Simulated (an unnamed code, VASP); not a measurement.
**CuI: VASP beside the unnamed code**

Contents of INCAR:

```
PREC = Accurate
ENCUT = 600
EDIFF = 1E-6
ISMEAR = -5
SIGMA = 0.05
LREAL = F
LASPH = T
NELM = 120
ALGO = Normal
ISIF = 2
LWAVE = F
LCHARG = F
GGA = PE
NBANDS = 16
GGA_COMPAT = F
```

Contents of KPOINTS:

```
regular mesh
0
Gamma
  8 8 8
```

POSCAR

```
CuI
1.0
    0.0000000000      3.0315000000      3.0315000000
    3.0315000000      0.0000000000      3.0315000000
    3.0315000000      3.0315000000      0.0000000000
I Cu
1 1
Direct
    0.0000000000      0.0000000000      0.0000000000
    0.7500000000      0.7500000000      0.7500000000
```

The input input.yaml:

```yaml
crystal:
  lattice:
    - [0.0, 3.0315, 3.0315]
    - [3.0315, 0.0, 3.0315]
    - [3.0315, 3.0315, 0.0]
  atoms:
    - { symbol: I, position: [0.0, 0.0, 0.0] }
    - { symbol: Cu, position: [0.75, 0.75, 0.75] }
hamiltonian:
  xc: pbe
  pseudopotentials: { kind: nc, accuracy: standard }
kpoints:
  mp_grid: { grid: [8, 8, 8] }
scf:
  occupations: { method: tetrahedron }
  n_extra_bands: 6
output:
  forces: true
  stress: true
  dos: { projected: true, de: 0.05, nscf_kmesh: { grid: [12, 12, 12] } }
```

Alike in both runs: functional PBE; k mesh 8 × 8 × 8; occupations tetrahedron; no spin polarisation.

```csv
,VASP,unnamed code
version,VASP 6.6.1,unnamed code
potentials or method,"VASP PAW PBE potentials, release 64 (I, Cu)",PseudoDojo standard (PBE files)
plane-wave cutoff (eV),600,1252
valence electrons in the cell,18,26
task,single point,projected density of states
```

|  | VASP | unnamed code | unnamed code less VASP |
| --- | --- | --- | --- |
| gap on the k mesh at the Fermi level (eV) | 1.14 | 1.09 | -0.051 |
| least direct gap on the mesh (eV) | 1.14 | 1.09 | -0.051 |
| pressure (GPa) | 0.3 | 0.1 | -0.15 |

The functional is the same, so the differences come from potentials, cutoffs and numerics. VASP's potentials hold 18 valence electrons a cell and the unnamed code's 26, so a difference there can come from the potentials and not from the codes.

Spin-orbit coupling is off throughout.

Run times:

- unnamed code: 35 s of wall time on 1 thread of an Arm Neoverse V1, started by `dft run input.yaml --threads 1 --pin off --max-ram 2560MiB --backend cpu --events-out ev --progress --plain --runs-dir out`.

Each run was timed once on a shared host, so it is rough. A run may also have computed things that aren't shown. The unnamed code was a development build. These times show the scale of the cost.
